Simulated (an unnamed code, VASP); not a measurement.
**Two plane-wave programs on Sb2Se3**

```
CELL_PARAMETERS angstrom
4.35613 0.00000 0.00000
-2.17807 3.77252 0.00000
0.00000 0.00000 6.79557
ATOMIC_POSITIONS crystal
Sb 0.33333 0.66667 0.24500
Sb 0.66667 0.33333 0.75500
Se 0.00000 0.00000 0.00000
Se 0.33333 0.66667 0.64500
Se 0.66667 0.33333 0.35500
```

Alike in both runs: task relaxation of cell and atoms; functional PBE; k mesh 8 × 8 × 5; occupations fermi-dirac, width 0.03 eV; no spin polarisation.

|  | VASP | unnamed code |
| --- | --- | --- |
| version | VASP 6.6.1 | unnamed code |
| potentials or method | VASP PAW PBE potentials, release 64 (Sb, Se) | PAW with the unnamed code's default frozen-core files, scalar-relativistic |
| plane-wave cutoff (eV) | 600 | 420 |
| valence electrons in the cell | 28 | 78 |

|  | VASP | unnamed code | unnamed code less VASP |
| --- | --- | --- | --- |
| relaxed volume (Å³/atom) | 29.96 | 30.22 | +0.255 |
| relaxed length of the cell vector where the two differ most in proportion (Å) | 10.445 | 10.535 | +0.0901 |

VASP's potentials hold 28 valence electrons a cell and the unnamed code's 78, so a difference there can come from the potentials and not from the codes.

Neither program's run includes spin-orbit coupling. Noted on VASP's run: the volume moved by over 15 %.

Run times:

|  | VASP | unnamed code |
| --- | --- | --- |
| wall time | not given | 165 s |
| run on | 1 core | 2 threads |
| processor | Intel Xeon 8259CL | Arm Neoverse V2 |
| launch command | `mpirun -np 1 vasp_std > vasp.out` | `dft run input.yaml --threads 2 --pin off --max-ram 5120MiB --backend cpu --events-out ev --progress --plain --runs-dir out` |

Each time is that of a single run on a shared host, so it is rough. The unnamed code's time covers its whole relaxation, of 27 steps. The unnamed code was a development build.
